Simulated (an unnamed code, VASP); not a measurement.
# One calculation of AlB2Sb3, two programs

```
Al B Sb
1.0
     6.58964    0.00000    0.00000
    -3.29482    5.70680    0.00000
     0.00000    0.00000    3.31373
Al B Sb
1 2 3
Direct
  0.00000 0.00000 0.00000
  0.33333 0.66667 0.99949
  0.66667 0.33333 0.00051
  0.50000 0.00000 0.50000
  0.00000 0.50000 0.50000
  0.50000 0.50000 0.50000
```

Alike in both runs: functional PBE; k mesh 4 × 4 × 3; occupations gaussian, width 0.2 eV; no spin polarisation.

The unnamed code relaxed the structure, and its values are those at the end. VASP's run is a single point on that final structure, the one shown.

```csv
,VASP,unnamed code
version,VASP 6.6.1,unnamed code
potentials or method,"VASP PAW PBE potentials, release 64 (Al, B, Sb)","scalar-relativistic, plane waves, PAW"
plane-wave cutoff (eV),500,420
valence electrons in the cell,24,54
```

|  | VASP | unnamed code | unnamed code less VASP |
| --- | --- | --- | --- |
| gap on the k mesh at the Fermi level (eV) | none | none | - |
| pressure (GPa) | -0.1 | -0.1 | 0.00 |
| rms of the force components (eV/Å) | 0.004 | 0.004 | -0.0001 |

A gap of «none» marks a metal or a gap that the smearing closes. VASP's potentials hold 24 valence electrons a cell and the unnamed code's 54, so a difference there can come from the potentials and not from the codes.

The k mesh is coarse, so the values compare programs but aren't converged. Neither program's run includes spin-orbit coupling.

How long it took:

|  | unnamed code | VASP |
| --- | --- | --- |
| wall time | 42 s | not given |
| run on | 1 thread | 1 core |
| processor | Intel Xeon at 2.7 GHz | Intel Xeon 8481C |
| launch command | `dft run input.yaml --threads 1 --pin off --max-ram 2560MiB --backend cpu --events-out ev --progress --plain --runs-dir out` | `mpirun -np 1 vasp_std > vasp.out` |

Each run was timed once on a shared host, so it is rough. The unnamed code's time covers its whole relaxation, of 13 steps. The unnamed code was a development build.
